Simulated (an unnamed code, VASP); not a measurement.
**Cu4Bi2S in VASP and in the unnamed code**

```
Cu Bi S
1.0
     4.11856    0.00000    0.00000
    -2.05928    3.56678    0.00000
     0.00000    0.00000    9.13686
Cu Bi S
4 2 1
Direct
  0.33333 0.66667 0.95792
  0.66667 0.33333 0.04208
  0.00000 0.00000 0.12961
  0.00000 0.00000 0.87039
  0.33333 0.66667 0.28795
  0.66667 0.33333 0.71205
  0.00000 0.00000 0.50000
```

Alike in both runs: functional PBE; k mesh 12 × 12 × 4; occupations gaussian, width 0.1 eV; no spin polarisation.

The unnamed code relaxed the structure, and its values are those at the end. VASP's run is a single point on that final structure, the one shown.

|  | VASP | unnamed code |
| --- | --- | --- |
| version | VASP 6.6.1 | unnamed code |
| potentials or method | VASP PAW PBE potentials, release 64 (Cu, Bi_d, S) | scalar-relativistic, plane waves, PAW |
| plane-wave cutoff (eV) | 520 | 420 |
| valence electrons in the cell | 80 | 112 |

|  | VASP | unnamed code | unnamed code less VASP |
| --- | --- | --- | --- |
| gap on the k mesh at the Fermi level (eV) | none | none | - |
| pressure (GPa) | 0.1 | 0.0 | -0.08 |
| rms of the force components (eV/Å) | 0.008 | 0.001 | -0.0073 |

A gap of «none» marks a metal or a gap that the smearing closes. VASP's potentials hold 80 valence electrons a cell and the unnamed code's 112, so a difference there can come from the potentials and not from the codes.

Spin-orbit coupling is off throughout.

Run times:

- unnamed code: 256 s of wall time on 1 thread of an Arm Neoverse V1, started by `dft run input.yaml --threads 1 --pin off --max-ram 2560MiB --backend cpu --events-out ev --progress --plain --runs-dir out`.

Each time is that of a single run on a shared host, so it is rough. The unnamed code's time covers its whole relaxation, of 7 steps. The unnamed code was a development build.
